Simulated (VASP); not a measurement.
# CF4 in VASP: further runs, part 2 of 2

VASP 6.6.1. The steps go on from the part before.

### 4 Single point, PBE

INCAR reads:

```
ALGO     = Normal         # electronic algorithm
EDIFF    = 1E-6           # SCF threshold, eV
ENCUT    = 520            # plane-wave cutoff, eV
GGA      = PE             # functional
ISIF     = 2              # what is computed and relaxed
ISMEAR   = -1             # smearing method
LASPH    = T              # aspherical terms in the spheres
LCHARG   = F              # write CHGCAR
LREAL    = Auto         
LWAVE    = F              # write WAVECAR
NBANDS   = 154            # bands
NELM     = 80             # most SCF steps
PREC     = Accurate       # precision mode
SIGMA    = 0.02           # smearing width, eV
```

KPOINTS reads:

```
k-points
0
Gamma
  1 1 1
```

POSCAR reads:

```
CF4
1.0
    8.9958830000      0.0000000000      0.0000000000
    0.0000000000      8.9958830000      0.0000000000
    0.0000000000      0.0000000000      8.9958830000
C F
8 32
Direct
    0.6965741996      0.6152369923      0.6712403885
    0.1049480079      0.4469377825      0.4164905213
    0.7752324035      0.7190956130      0.1156306724
    0.3758163596      0.1912208062      0.7592028487
    0.1672654035      0.9572156508      0.3479591720
    0.2410324812      0.6709735998     -0.0478663406
    0.6237075338      0.2079173329      0.2776047665
    0.9081042962      0.1905982992      0.8520675513
    0.8243215257      0.6773654126      0.6579898827
    0.6965186186      0.5300758136      0.7910507507
    0.5922598149      0.7217412676      0.6874700349
    0.6745530150      0.5212495538      0.5567991491
    0.1104505250      0.5001510135      0.5556208323
    0.0930981428      0.2922892617      0.4182802289
   -0.0044464785      0.5060314813      0.3297730751
    0.2323507320      0.4778074593      0.3508271506
    0.8746000809      0.8271783882      0.0973000649
    0.7257208659      0.7054449241      0.2538828039
    0.6493414821      0.7490871102      0.0373948839
    0.8351153522      0.5942051492      0.0653410010
    0.3267383535      0.2857862869      0.8722545636
    0.3593977378      0.0504008334      0.8067801682
    0.2946903600      0.1983018232      0.6422271166
    0.5192708709      0.2304053977      0.7319792843
    0.2764597983      1.0376635623      0.3983488892
    0.1830948668      0.8197861177      0.4019727691
    0.0327927787      1.0090615896      0.3901117878
    0.1769364942      0.9543032074      0.1992466999
    0.3115647458      0.7964865706     -0.0077924535
    0.2188556699      0.5758078445      0.0604609909
    0.1119734439      0.7081239274     -0.1118956305
    0.3233812623      0.5989739973     -0.1526364894
    0.6606688860      0.0726888066      0.3317851066
    0.7471640082      0.2804060480      0.2644876551
    0.5534087093      0.2004139004      0.1437324163
    0.5203824905      0.2741476295      0.3700359376
    0.8482546961      0.2339403480      0.7255985877
    0.8079362526      0.1208108198      0.9288248858
    1.0175098987      0.0974779241      0.8294460922
    0.9582272246      0.3100640593      0.9226331645
```

Command:

```bash
$ cat potpaw_PBE.64/C/POTCAR potpaw_PBE.64/F/POTCAR > POTCAR
$ mpirun -np 1 vasp_gam > vasp.out
```

It took 2.4 min on 1 thread of AMD EPYC 7R43 (Zen 3), shared host; peak memory 0.6 GiB.

The run converged. Its results:

```
Free energy            : -203.7498 eV
Pressure               : 1.8 GPa
Largest force          : 2.979 eV/Å
Band gap on the k mesh : 8.51 eV
```

Forces in eV/Å, atoms in the order of the input:
```
C   -1.369 -0.995  0.376
C    0.193 -1.241 -0.683
C   -1.382  0.090 -0.861
C    0.693  0.309  2.705
C   -0.775 -0.687 -0.449
C    0.561  0.025 -1.904
C   -2.192 -0.716  0.159
C    0.196  0.583 -0.248
F    2.549  1.444 -0.536
F   -0.242 -0.634  1.438
F   -0.332 -0.248 -0.619
F   -0.647  0.473 -0.782
F   -0.801 -0.116 -0.265
F   -0.525  1.612  0.258
F    0.090 -0.370  1.171
F    1.030  0.301 -0.379
F    0.087  0.536  0.411
F    0.757 -0.073  1.175
F    0.254  0.276 -0.690
F    0.220 -0.756  0.089
F    0.191 -0.765 -1.103
F    0.937 -0.230  0.638
F   -1.127  1.267 -2.038
F   -0.612 -0.587 -0.022
F    1.018  1.247  0.721
F   -0.119 -0.836  0.137
F    0.189  0.053 -0.095
F   -0.386  0.009 -0.333
F    0.029 -0.479  0.373
F   -0.138 -0.073  1.233
F   -0.577  0.195  0.041
F    0.209  0.311  0.030
F   -0.678 -0.136 -0.176
F    1.185  1.581 -0.038
F    0.477 -0.466  0.227
F    1.196 -0.277 -0.177
F   -0.401  0.409 -1.595
F   -1.859 -0.825  1.662
F    1.754 -1.042 -0.626
F    0.346  0.830  0.773
```

Stress tensor (GPa, compression positive):
```
 1.98  0.81  0.20
 0.81  1.18 -0.74
 0.20 -0.74  2.34
```

Levels at points of the mesh, in eV from the valence-band top:
| k point | band 125 | band 126 | band 127 | band 128 | band 129 | band 130 | band 131 | band 132 |
| --- | --- | --- | --- | --- | --- | --- | --- | --- |
| (0.00, 0.00, 0.00) | -0.13 | -0.12 | -0.08 | 0.00 | 8.51 | 10.33 | 10.39 | 10.48 |

Caveat: the k points lie up to 0.70 Å⁻¹ apart.

### 5 Single point, PBE

INCAR reads:

```
  PREC = Accurate
  ENCUT = 520
  EDIFF = 1E-6
  ISMEAR = -1
  SIGMA = 0.02
  LREAL = Auto
  LASPH = T
  NELM = 60
  ALGO = Normal
  ISIF = 2
  LWAVE = F
  LCHARG = F
  GGA = PE
  NBANDS = 154
```

KPOINTS reads:

```
Automatic mesh
0
Gamma
  1 1 1
```

POSCAR reads:

```
CF4
1.0
    8.9958830000      0.0000000000      0.0000000000
    0.0000000000      8.9958830000      0.0000000000
    0.0000000000      0.0000000000      8.9958830000
C F
8 32
Direct
    0.7081683921      0.6100901935      0.6709958322
    0.0930203294      0.4416798218      0.4002497587
    0.7438402656      0.7112253461      0.1314712519
    0.3822192885      0.1846177857      0.7701523019
    0.1748466493      0.9516464365      0.3488040029
    0.2219904372      0.6755090078     -0.0478774568
    0.6016641168      0.2039377346      0.2607192646
    0.9285469809      0.2060831605      0.8442639816
    0.8356489296      0.6864251125      0.6567671011
    0.7187176623      0.5194153815      0.7918400006
    0.5882579842      0.6969632664      0.6847576830
    0.6822454227      0.5223834058      0.5534531741
    0.0645072863      0.4928921374      0.5400915063
    0.0671974057      0.2985365639      0.4020950473
    0.0071921789      0.5119119491      0.3024716973
    0.2359634957      0.4636565416      0.3605871708
    0.8632393285      0.8056240838      0.1202438938
    0.7127927297      0.6910939148      0.2732027529
    0.6277982940      0.7618818520      0.0630732970
    0.7933073385      0.5814437560      0.0667082931
    0.3392329580      0.2702680771      0.8792244185
    0.3637886353      0.0351938770      0.8006884927
    0.2871535790      0.2199005923      0.6509866791
    0.5260962153      0.2074393364      0.7445961669
    0.3032498311      1.0226011165      0.3918903792
    0.1813162755      0.8139167661      0.4043960999
    0.0623952090      1.0281703308      0.4046073076
    0.1680657696      0.9465552186      0.1977348972
    0.3243261390      0.7924625076     -0.0383953415
    0.1948446862      0.6112240455      0.0812593939
    0.0925089844      0.7260654679     -0.0974223431
    0.2834963505      0.5769194642     -0.1451886380
    0.6129137073      0.0580376601      0.2841855547
    0.7342025235      0.2695566405      0.2649656515
    0.5358895842      0.2301163766      0.1350617833
    0.5262629583      0.2660550387      0.3787399191
    0.8670188352      0.2407545763      0.7088353639
    0.8287680042      0.1272359812      0.9251565411
    1.0483906916      0.1277028614      0.8365382253
    0.9603393019      0.3359536801      0.9120171972
```

Command:

```bash
$ cat potpaw_PBE.64/C/POTCAR potpaw_PBE.64/F/POTCAR > POTCAR
$ mpirun -np 1 vasp_gam > vasp.out
```

Run time: 2.1 min. Hardware: 1 thread of AMD EPYC 7R43 (Zen 3), shared host; peak memory 0.62 GiB.

The run converged. Its results:

```yaml
Free_energy: -203.9574 eV
Pressure: 0.5 GPa
Largest_force: 2.878 eV/Å
Band_gap_on_the_k_mesh: 8.52 eV
```

Forces in eV/Å, atoms in the order of the input:
```
C   -0.390 -1.208  0.414
C    0.511  0.708  0.691
C    2.732 -0.841 -0.338
C   -1.130 -1.184 -1.309
C    1.535  0.411 -0.030
C    1.242  0.718 -0.957
C    0.162  0.613  2.509
C   -1.872  1.264  0.137
F   -0.491  0.128 -0.090
F   -0.014  0.524 -0.218
F    0.241  0.713  0.317
F    0.490 -0.083 -0.581
F    0.380  0.308 -0.478
F   -0.449 -1.145 -0.334
F   -0.506  0.161 -0.165
F    0.098  0.241  0.384
F   -0.705  0.201  0.072
F   -0.158 -0.337  0.895
F   -1.167  0.657 -1.020
F   -0.729  0.434  0.592
F   -0.290  0.327  1.331
F    0.000  1.294 -0.137
F    1.619 -0.483  0.727
F   -0.037  0.142 -0.688
F   -0.451 -0.285 -0.542
F   -0.378 -0.210 -0.097
F   -0.696 -0.367 -0.047
F   -0.087  0.083  0.751
F   -1.216 -1.207  0.406
F    0.678 -0.179  0.638
F   -0.157  0.378 -0.666
F   -0.492  0.254  0.418
F    0.176 -0.484 -0.059
F    1.021 -0.051 -0.464
F   -0.910  0.311 -1.354
F   -0.367 -0.384 -0.632
F    0.590 -0.666  0.623
F   -0.242  0.330 -0.115
F    1.609 -1.125 -0.799
F   -0.149  0.039  0.213
```

Stress tensor (GPa, compression positive):
```
 0.35 -0.62 -0.11
-0.62  0.46  0.03
-0.11  0.03  0.57
```

Levels at points of the mesh, in eV from the valence-band top:
| k point | band 125 | band 126 | band 127 | band 128 | band 129 | band 130 | band 131 | band 132 |
| --- | --- | --- | --- | --- | --- | --- | --- | --- |
| (0.00, 0.00, 0.00) | -0.07 | -0.05 | -0.02 | 0.00 | 8.52 | 10.35 | 10.41 | 10.47 |

Caveat: the k points lie up to 0.70 Å⁻¹ apart.

### 6 The runs side by side

```tsv
cell	gap on the mesh (eV)	pressure (GPa)	largest force (eV/Å)
as given, atomic positions A	8.79	1.1	0.43
as given, atomic positions B	8.25	1.1	4.31
as given, atomic positions C	8.51	1.8	2.98
as given, atomic positions D	8.52	0.5	2.88
```

Alike in all rows: task single point; level PBE; potentials or basis VASP PAW PBE potentials, release 64 (C, F); no spin polarisation; k mesh 1 × 1 × 1; cutoff (eV) 520; smearing fermi-dirac 0.02 eV.

Caveats: all runs use coarse meshes.

Total energies depend on the potentials used, so only differences within one code and one set of settings carry meaning.
